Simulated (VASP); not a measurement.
# SiB2 (P-3m1) in VASP: a series of runs

SiB2 is run at these levels: PBE; tasks: relaxation of cell and atoms, single point.

Program: VASP 6.6.1. These are calculated values, not measurements. Logs are shortened: lines on timing, memory, paths and dates and some standing lists are left out, and cuts for length are marked.

**1. The cell of the first run**

It takes space group P-3m1 (No. 164, trigonal). The conventional cell has a = 2.522 Å, b = 2.522 Å, c = 6.191 Å, α = 90.00°, β = 90.00°, γ = 120.00°. Si (site symmetry -3m) has 6 Si at 2.52 Å and 6 B at 2.58 Å within 3.3 Å. Within 3.2 Å of B (site symmetry 3m) lie 9 B at 2.42 to 2.52 Å and 3 Si at 2.58 Å.

The cell was generated, and may not be a known phase.

**2. Relaxation of cell and atoms, PBE**

File INCAR:

```
ALGO = Normal
EDIFF = 1E-6
EDIFFG = -0.08
ENCUT = 600
GGA = PE
IBRION = 2
ISIF = 3
ISMEAR = 0
LASPH = T
LCHARG = F
LREAL = F
LWAVE = F
NELM = 60
NSW = 36
PREC = Accurate
SIGMA = 0.2
```

File KPOINTS:

```
k-points
0
Gamma
  9 9 3
```

File POSCAR:

```
SiB2
1.0
    2.5219131700      0.0000000000      0.0000000000
   -1.2609565800      2.1840408700      0.0000000000
    0.0000000000      0.0000000000      6.1908937700
Si B
1 2
Direct
    0.0000000000      0.0000000000      0.0000000000
    0.3333333300      0.6666666700      0.6563705200
    0.6666666700      0.3333333300      0.3436294800
```

Potentials or basis: VASP PAW PBE potentials, release 64 (Si, B).

Launch:

```console
cat potpaw_PBE.64/Si/POTCAR potpaw_PBE.64/B/POTCAR > POTCAR
mpirun -np 1 vasp_std > vasp.out
```

OUTCAR:

```text
EDIFF = 1E-6
   EDIFFG = -0.08
   ENCUT = 600
   GGA = PE
   IBRION = 2
   ISIF = 3
   ISMEAR = 0
   LASPH = T
   LREAL = F
   NELM = 60
   NSW = 36
   PREC = Accurate

 ion  position               nearest neighbor table
   1  0.000  0.000  0.000-   2 2.58   3 2.58   2 2.58   3 2.58   3 2.58   2 2.58
   2  0.333  0.667  0.656-   1 2.58   1 2.58   1 2.58
   3  0.667  0.333  0.344-   1 2.58   1 2.58   1 2.58

  LATTYP: Found a hexagonal cell.
 ALAT       =     2.5219131700
 C/A-ratio  =     2.4548401760

  Lattice vectors:

 A1 = (   2.5219131700,   0.0000000000,   0.0000000000)
 A2 = (  -1.2609565800,   2.1840408700,   0.0000000000)
 A3 = (   0.0000000000,   0.0000000000,   6.1908937700)

Analysis of symmetry for initial positions (statically):
=====================================================================
 Subroutine PRICEL returns:
 Original cell was already a primitive cell.

 Routine SETGRP: Setting up the symmetry group for a
 hexagonal supercell.

 Subroutine GETGRP returns: Found 12 space group operations
 (whereof 12 operations were pure point group operations)
 out of a pool of 24 trial point group operations.

The static configuration has the point symmetry D_3d.

Analysis of symmetry for dynamics (positions and initial velocities):
=====================================================================
 Subroutine PRICEL returns:
 Original cell was already a primitive cell.

 Routine SETGRP: Setting up the symmetry group for a
 hexagonal supercell.

 Subroutine GETGRP returns: Found 12 space group operations
 (whereof 12 operations were pure point group operations)
 out of a pool of 24 trial point group operations.

The dynamic configuration has the point symmetry D_3d.

 Subroutine INISYM returns: Found 12 space group operations
 (whereof 12 operations are pure point group operations),
 and found     1 'primitive' translations

----------------------------------------------------------------------------------------

                                     Primitive cell

  volume of cell :      34.0992

  direct lattice vectors                    reciprocal lattice vectors
     2.521913170  0.000000000  0.000000000     0.396524358  0.228933444  0.000000000
    -1.260956580  2.184040870  0.000000000     0.000000000  0.457866890  0.000000000
     0.000000000  0.000000000  6.190893770     0.000000000  0.000000000  0.161527566

  length of vectors
     2.521913170  2.521913166  6.190893770     0.457866889  0.457866890  0.161527566

  position of ions in fractional coordinates (direct lattice)
     0.000000000  0.000000000  0.000000000
     0.333333330  0.666666670  0.656370520
     0.666666670  0.333333330  0.343629480

  ion indices of the primitive-cell ions
   primitive index   ion index
                 1           1
                 2           2
                 3           3

----------------------------------------------------------------------------------------

 KPOINTS: k-points

Automatic generation of k-mesh.
 Grid dimensions read from file:
 generate k-points for:    9    9    3

 Generating k-lattice:

  Cartesian coordinates                     Fractional coordinates (reciprocal lattice)
     0.044058262  0.025437049  0.000000000     0.111111111 -0.000000000  0.000000000
     0.000000000  0.050874099  0.000000000     0.000000000  0.111111111  0.000000000
     0.000000000  0.000000000  0.053842522     0.000000000  0.000000000  0.333333333

  Length of vectors
     0.050874099  0.050874099  0.053842522

  Shift w.r.t. Gamma in fractional coordinates (k-lattice)
     0.000000000  0.000000000  0.000000000

 Subroutine IBZKPT returns following result:
 ===========================================

 Found     31 irreducible k-points:

 Following reciprocal coordinates:
            Coordinates               Weight
  0.000000  0.000000  0.000000      1.000000
  0.111111 -0.000000  0.000000      6.000000
  0.222222 -0.000000  0.000000      6.000000
  0.333333 -0.000000  0.000000      6.000000
  0.444444 -0.000000  0.000000      6.000000
  0.111111  0.111111  0.000000      6.000000
[... 16 lines left out ...]
  0.222222  0.111111  0.333333     12.000000
 -0.111111  0.333333  0.333333     12.000000
 [... further k-points ...]
   k-points           NKPTS =     31   k-points in BZ     NKDIM =     31   number of bands    NBANDS=      9
   number of dos      NEDOS =    301   number of ions     NIONS =      3
   total plane-waves  NPLWV =  20000
   dimension x,y,z NGX =    20 NGY =   20 NGZ =   50
   dimension x,y,z NGXF=    40 NGYF=   40 NGZF=  100
   ions per type =               1   2
   NGX,Y,Z   is equivalent  to a cutoff of  13.18, 13.18, 13.43 a.u.
   NGXF,Y,Z  is equivalent  to a cutoff of  26.37, 26.37, 26.85 a.u.
 SYSTEM =  unknown system
   PREC   = accura    normal or accurate (medium, high low for compatibility)
   ISTART =      0    job   : 0-new  1-cont  2-samecut
   ICHARG =      2    charge: 1-file 2-atom 10-const
   ISPIN  =      1    spin polarized calculation?
   LNONCOLLINEAR =      F non collinear calculations
   LSORBIT =      F    spin-orbit coupling
   LASPH  =      T    aspherical Exc in radial PAW
   ENCUT  =  600.0 eV  44.10 Ry    6.64 a.u.   5.04  5.04 12.36*2*pi/ulx,y,z
   NELM   =     60;   NELMIN=  2; NELMDL= -5     # of ELM steps
   EDIFF  = 0.1E-05   stopping-criterion for ELM
   LREAL  =      F    real-space projection
   EDIFFG = -.8E-01   stopping-criterion for IOM
   NSW    =     36    number of steps for IOM
   IBRION =      2    ionic relax: 0-MD 1-quasi-New 2-CG
   NFREE  =      1    steps in history (QN), initial steepest desc. (CG)
   ISIF   =      3    stress and relaxation
   ISYM   =      2    0-nonsym 1-usesym 2-fastsym
   POTIM  = 0.5000    time-step for ionic-motion
   TEBEG  =    0.0;   TEEND  =   0.0 temperature during run
   PSTRESS=    0.0 pullay stress
   NELECT =      10.0000    total number of electrons
   NUPDOWN=      -1.0000    fix difference up-down
   EMIN   =  10.00;   EMAX   =-10.00  energy-range for DOS
   EFERMI =   0.00;   METHOD = LEGACY
   ISMEAR =     0;   SIGMA  =   0.20  broadening in eV -4-tet -1-fermi 0-gaus
   EFERMI_NEDOS =   21; number of points for ismear=-14 and -15
   IALGO  =     38    algorithm
   IMIX   =      4    mixing-type and parameters
     AMIX     =   0.40;   BMIX     =  1.00
     AMIX_MAG =   1.60;   BMIX_MAG =  1.00
  volume/ion in A,a.u.               =      11.37        76.70
  Fermi-wavevector in a.u.,A,eV,Ry     =   1.087661  2.055381 16.095770  1.183006
  Thomas-Fermi vector in A             =   2.223825
   LORBIT       =      0    0 simple, 1 ext, 2 COOP (PROOUT), +10 PAW based schemes
   GGA     = PE    functional components
   LHFCALC =     F    Hartree Fock is set to
   AEXX    =    0.0000 exact exchange contribution
   IVDW    =     0    specifies the selected vdW correction
   LEPSILON=     F    determine dielectric tensor
   LRPA    =     F    only Hartree local field effects (RPA)
 conjugate gradient relaxation of ions
 non-spin polarized calculation
 Gauss-broadening in eV      SIGMA  =   0.20
  energy-cutoff  :      600.00
  volume of cell :       34.10
 maximum number of plane-waves:      1152
   NGX = 11   NGY = 11   NGZ = 25

--------------------------------------- Ionic step        1  -------------------------------------------

 number of electron      10.0000000 magnetization

 Free energy of the ion-electron system (eV)
  ---------------------------------------------------
  ext. energy  EPLUGINS =         0.00000000
  ---------------------------------------------------
  free energy    TOTEN  =       -13.39490963 eV

  energy without entropy =      -13.35808914  energy(sigma->0) =      -13.37649939

------------------------ aborting loop because EDIFF is reached ----------------------------------------

  FORCE on cell =-STRESS in cart. coord.  units (eV):
  Direction    XX          YY          ZZ          XY          YZ          ZX
  --------------------------------------------------------------------------------------
  -------------------------------------------------------------------------------------
  Total       -3.4759516     -3.4759516     -6.8949656     -0.0000000     -0.0000000     -0.0000000
  in kB     -163.3202611   -163.3202609   -323.9652628     -0.0000004     -0.0000000     -0.0000000
  external PRESSURE =    -216.8685949 kB  Pullay stress =       0.0000000 kB
[... 92 lines left out ...]
  FREE ENERGIE OF THE ION-ELECTRON SYSTEM (eV)
  ---------------------------------------------------
  free  energy   TOTEN  =       -14.5211425388 eV

  energy  without entropy=      -14.4967149859  energy(sigma->0) =      -14.50892876

 E-fermi :   8.5184     XC(G=0): -11.5870

 val. band max:        8.4291267236   @ k =   0.1111  -0.0000   0.3333
 cond. band min:       8.5779609469   @ k =   0.0000   0.2222   0.3333
 fundamental gap:      0.1488342233
 Fermi energy:         8.5184182480

 k-point     1 :       0.0000    0.0000    0.0000
  band No.  band energies     occupation
      1      -6.5604      2.00000
      2       2.6459      2.00000
      3       3.8857      2.00000
      4       8.6199      0.47319
      5       8.6199      0.47318
      6      11.4899      0.00000
      7      11.4899      0.00000
      8      16.4705      0.00000
      9      16.5597      0.00000
[... 265 lines left out ...]
 k-point    24 :      -0.1111    0.3333    0.3333
  band No.  band energies     occupation
      1      -3.8220      2.00000
      2      -0.4849      2.00000
      3       4.0683      2.00000
      4       5.6116      2.00000
      5       7.5367      2.00000
      6       9.4753      0.00000
      7      11.9703      0.00000
      8      14.3481      0.00000
      9      16.2349      0.00000

 [... further k-points ...]

[... ionic steps 4 to 24 ...]

--------------------------------------- Ionic step       25  -------------------------------------------

 number of electron      10.0000000 magnetization

------------------------ aborting loop because EDIFF is reached ----------------------------------------

  FORCE on cell =-STRESS in cart. coord.  units (eV):
  Direction    XX          YY          ZZ          XY          YZ          ZX
  --------------------------------------------------------------------------------------
  -------------------------------------------------------------------------------------
  Total        0.0883423      0.0883423      0.3862288      0.0000000      0.0000000     -0.0000000
  in kB        5.6044016      5.6044016     24.5022113      0.0000000      0.0000000     -0.0000000
  external PRESSURE =      11.9036715 kB  Pullay stress =       0.0000000 kB
[... 59 lines left out ...]
  energy  without entropy=      -17.6011076583  energy(sigma->0) =      -17.60301431

--------------------------------------- Ionic step       27  -------------------------------------------

 number of electron      10.0000000 magnetization

 Free energy of the ion-electron system (eV)
  ---------------------------------------------------
  ext. energy  EPLUGINS =         0.00000000
  ---------------------------------------------------
  free energy    TOTEN  =       -17.60602060 eV

  energy without entropy =      -17.60229183  energy(sigma->0) =      -17.60415622

 E-fermi :  10.1618     XC(G=0): -12.1115

 val. band max:        9.7757347095   @ k =   0.0000   0.0000   0.0000
 cond. band min:      10.2426283835   @ k =   0.0000   0.0000   0.3333
 fundamental gap:      0.4668936740
 Fermi energy:        10.1618463115

 k-point     1 :       0.0000    0.0000    0.0000
  band No.  band energies     occupation
      1      -6.2612      2.00000
      2       3.7298      2.00000
      3       5.8328      2.00000
      4       9.7757      1.99367
      5       9.7757      1.99367
      6      13.1622      0.00000
      7      13.1622      0.00000
      8      18.7379      0.00000
      9      18.7841      0.00000
[... 306 lines left out ...]
  FREE ENERGIE OF THE ION-ELECTRON SYSTEM (eV)
  ---------------------------------------------------
  free  energy   TOTEN  =       -17.6060205986 eV

  energy  without entropy=      -17.6022918344  energy(sigma->0) =      -17.60415622

 reached required accuracy - stopping structural energy minimisation
```

Wall time 2.2 min (1 thread of Intel Xeon Platinum 8488C (Sapphire Rapids), shared host); peak memory 0.16 GiB.

Results:

| Property | Result |
| --- | --- |
| Free energy | -17.6060 eV |
| Relaxed volume | 8.49 Å³/atom |
| Relaxed cell | a = 2.923 Å, b = 2.923 Å, c = 3.441 Å, α = 90.00°, β = 90.00°, γ = 120.00° |
| Space group after relaxing (to 0.1 Å) | P-3m1 (No. 164) |
| Energy gained by relaxing | 1403.7 meV/atom |
| Ionic steps | 27 |
| Pressure after relaxing | -0.2 GPa |
| Largest force after relaxing | 0.056 eV/Å |
| Band gap on the k mesh | zero (bands 5 and 6 overlap by 6.53 eV) |

Forces on the atoms (eV/Å):
```
Si   0.000  0.000  0.000
B    0.000  0.000 -0.056
B    0.000  0.000  0.056
```

The path:
| step | energy change (eV) | largest force (eV/Å) | pressure (GPa) | volume (Å³) |
| --- | --- | --- | --- | --- |
| 1 | 0.0000 | 1.0698 | -21.69 | 34.10 |
| 2 | -1.0159 | 1.5207 | -5.22 | 27.02 |
| 3 | -1.1262 | 1.4668 | 7.43 | 25.04 |
| 4 | -1.5027 | 0.5644 | 20.01 | 24.01 |
| 5 | -1.6738 | 0.4836 | 34.77 | 23.28 |
| 6 | -2.0603 | 1.5288 | 63.32 | 21.57 |
| 7 | -0.5754 | 0.5776 | 148.45 | 17.08 |
| 8 | -2.3690 | 0.6935 | 70.47 | 20.70 |
| 9 | -2.4852 | 0.6414 | 101.23 | 19.00 |
| 10 | -1.9558 | 1.2758 | 122.53 | 18.07 |
| 11 | -2.4527 | 0.6873 | 104.71 | 18.84 |
| 12 | -2.5370 | 0.8890 | 102.03 | 18.89 |
| 13 | -2.5620 | 1.3512 | 95.53 | 19.00 |
| 14 | -2.5859 | 1.2845 | 97.45 | 18.97 |
| 15 | -2.7025 | 1.2394 | 92.52 | 19.15 |
| 16 | -3.0216 | 1.0947 | 78.59 | 19.73 |
| 17 | -3.5300 | 0.7915 | 54.53 | 20.91 |
| 18 | -4.0990 | 0.1848 | 18.78 | 23.40 |
| 19 | -3.9287 | 0.7618 | -18.97 | 28.97 |
| 20 | -4.2024 | 0.2752 | -1.61 | 25.64 |
| 21 | -4.2054 | 0.2190 | 0.72 | 25.33 |
| 22 | -4.2051 | 0.1939 | 1.82 | 25.19 |
| 23 | -4.2066 | 0.1745 | 1.69 | 25.21 |
| 24 | -4.2092 | 0.1159 | 1.31 | 25.24 |
| 25 | -4.2093 | 0.0972 | 1.19 | 25.26 |
| 26 | -4.2100 | 0.0864 | 0.83 | 25.31 |
| 27 | -4.2111 | 0.0562 | -0.21 | 25.47 |

Final structure:
```cif
data_structure
_symmetry_space_group_name_H-M 'P 1'
_symmetry_Int_Tables_number 1
_cell_length_a 2.9235
_cell_length_b 2.9235
_cell_length_c 3.4410
_cell_angle_alpha 90.000
_cell_angle_beta 90.000
_cell_angle_gamma 120.000
_cell_volume 25.47
loop_
_atom_site_label
_atom_site_type_symbol
_atom_site_fract_x
_atom_site_fract_y
_atom_site_fract_z
_atom_site_occupancy
Si1 Si 0.00000 0.00000 0.00000 1
B1 B 0.33333 0.66667 0.57177 1
B2 B 0.66667 0.33333 0.42823 1
```

Caveat: the volume moved by over 15 % at a fixed basis, so the end points are rough; the relaxation stopped at a loose force limit of 0.08 eV/Å, so its end isn't a converged minimum.

**3. Single point, PBE**

This run uses another cell than the first one, of 8.54 Å³/atom.

File INCAR:

```
SYSTEM = SiB2
PREC     = Accurate       ! precision mode
ENCUT    = 520            ! plane-wave cutoff, eV
EDIFF    = 1E-6           ! SCF threshold, eV
ISMEAR   = 0              ! smearing method
SIGMA    = 0.1            ! smearing width, eV
LREAL    = .FALSE.        ! projectors in reciprocal space
LASPH    = .TRUE.         ! aspherical terms in the spheres
NELM     = 80             ! most SCF steps
ALGO     = Normal         ! electronic algorithm
ISIF     = 2              ! what is computed and relaxed
LWAVE    = .FALSE.        ! write WAVECAR
LCHARG   = .FALSE.        ! write CHGCAR
GGA      = PE             ! functional
NBANDS   = 12             ! bands
```

File KPOINTS:

```
regular mesh
0
G
  12 12 10
  0 0 0
```

File POSCAR:

```
SiB2
1.0
    2.9098542336      0.0000000000      0.0000000000
   -1.4549271168      2.5200076877      0.0000000000
    0.0000000000      0.0000000000      3.4933627142
Si B
1 2
Direct
    0.0000000000      0.0000000000      0.0000000000
    0.3333333333      0.6666666667      0.5765232683
    0.6666666667      0.3333333333      0.4234767317
```

Potentials or basis: VASP PAW PBE potentials, release 64 (Si, B).

Launch:

```console
cat potpaw_PBE.64/Si/POTCAR potpaw_PBE.64/B/POTCAR > POTCAR
mpirun -np 1 vasp_std > vasp.out
```

It took 13 s on 1 thread of Intel Xeon 8481C, shared host; peak memory 0.17 GiB.

The run converged. Its results:

* Free energy: -17.4466 eV
* Pressure: 0.0 GPa
* Largest force: 0.005 eV/Å
* Band gap on the k mesh: zero (bands 5 and 6 overlap by 9.85 eV)

Forces in eV/Å, atoms in the order of the input:
```
Si   0.000  0.000  0.000
B    0.000  0.000  0.005
B    0.000  0.000 -0.005
```

Levels at points of the mesh, in eV from the Fermi level:
| k point | band 2 | band 3 | band 4 | band 5 | band 6 | band 7 | band 8 | band 9 |
| --- | --- | --- | --- | --- | --- | --- | --- | --- |
| (0.00, 0.00, 0.00) | -6.09 | -4.24 | 0.31 | 0.31 | 3.73 | 3.73 | 9.37 | 9.41 |
| (0.50, 0.00, 0.00) | -10.63 | -3.31 | -1.88 | -1.56 | 1.05 | 1.37 | 3.09 | 7.79 |
| (0.00, 0.00, 0.50) | -12.92 | 0.92 | 0.92 | 4.65 | 5.48 | 5.48 | 7.20 | 7.20 |
| (0.50, 0.00, 0.50) | -8.60 | -7.53 | -7.24 | -2.28 | 2.61 | 3.49 | 4.46 | 10.48 |

The gap in the log of VASP goes by the Fermi energy; the results here count the filled bands.